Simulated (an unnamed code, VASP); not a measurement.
One calculation of RbTl2N, two programs

Contents of INCAR:

```
SYSTEM = RbTl2N
  PREC = Accurate
  ENCUT = 1330
  EDIFF = 1E-7
  ISMEAR = 0
  SIGMA = 0.15
  LREAL = .False.
  LASPH = .True.
  NELM = 120
  ALGO = Normal
  ISIF = 3
  LWAVE = .False.
  LCHARG = .False.
  GGA = PE
  IBRION = 2
  NSW = 36
  EDIFFG = -0.08
  GGA_COMPAT = .False.
  NELMIN = 4
```

KPOINTS

```
Automatic mesh
0
Gamma
  4 4 1
  0 0 0
```

The input POSCAR:

```
RbTl2N
1.0
    3.8590862200      0.0000000000      0.0000000000
   -1.9295431100      3.3420667000      0.0000000000
    0.0000000000      0.0000000000     15.0573319400
Rb Tl N
2 4 2
Direct
    0.6666666700      0.3333333300      0.7500000000
    0.3333333300      0.6666666700      0.2500000000
    0.6666666700      0.3333333300      0.0855902300
    0.3333333300      0.6666666700      0.9144097700
    0.3333333300      0.6666666700      0.5855902300
    0.6666666700      0.3333333300      0.4144097700
    0.0000000000      0.0000000000      0.5000000000
    0.0000000000      0.0000000000      0.0000000000
```

Input for the unnamed code:

```yaml
crystal:
  lattice:
    - [3.85908622, 0.0, 0.0]
    - [-1.92954311, 3.3420667, 0.0]
    - [0.0, 0.0, 15.05733194]
  atoms:
    - { symbol: Rb, position: [0.66666667, 0.33333333, 0.75] }
    - { symbol: Rb, position: [0.33333333, 0.66666667, 0.25] }
    - { symbol: Tl, position: [0.66666667, 0.33333333, 0.08559023] }
    - { symbol: Tl, position: [0.33333333, 0.66666667, 0.91440977] }
    - { symbol: Tl, position: [0.33333333, 0.66666667, 0.58559023] }
    - { symbol: Tl, position: [0.66666667, 0.33333333, 0.41440977] }
    - { symbol: "N", position: [0.0, 0.0, 0.5] }
    - { symbol: "N", position: [0.0, 0.0, 0.0] }
basis:
  ecutwfc: 420
kpoints:
  mp_grid: { grid: [4, 4, 1] }
hamiltonian:
  xc: pbe
scf:
  occupations: { method: gaussian, width: 0.15 }
  lower_state_search: "off"
output:
  forces: true
  stress: true
  eigenvalues: true
relax:
  adjacent_minimum: "off"
  f_tol: 0.08
  max_steps: 16
  cell: { stress_tol: 0.8 }
```

Change from the starting cell: species swapped into the Tb2CI type (P6_3/mmc, No. 194).

Alike in both runs: task relaxation of cell and atoms; functional PBE; k mesh 4 × 4 × 1; occupations gaussian, width 0.15 eV; no spin polarisation.

```csv
,VASP,unnamed code
version,VASP 6.6.1,unnamed code
potentials or method,"VASP PAW PBE potentials, release 64 (Rb_sv, Tl_d, N_h)","scalar-relativistic, plane waves, PAW"
plane-wave cutoff (eV),1330,420
valence electrons in the cell,80,80
```

```csv
,VASP,unnamed code,unnamed code less VASP
"gap on the k mesh at the Fermi level, each at its own relaxed structure (eV)",none,none,-
relaxed volume (Å³/atom),27.94,27.54,-0.404
relaxed length of the cell vector where the two differ most in proportion (Å),17.276,16.883,-0.3929
```

A gap of «none» marks a metal or a gap that the smearing closes.

The k mesh is coarse, so the values compare programs but aren't converged. Neither program's run includes spin-orbit coupling. Noted on VASP's run: the volume moved by over 15 %.

Run times:

- unnamed code: 110 s of wall time on 1 thread of an Intel Xeon at 2.5 GHz (Skylake/Cascade Lake), started by `dft run input.yaml --threads 1 --pin off --max-ram 2560MiB --backend cpu --events-out ev --progress --plain --runs-dir out`.

Each time is that of a single run on a host shared with other jobs, which can slow it. The unnamed code's time covers its whole relaxation, of 6 steps. The unnamed code was a development build.
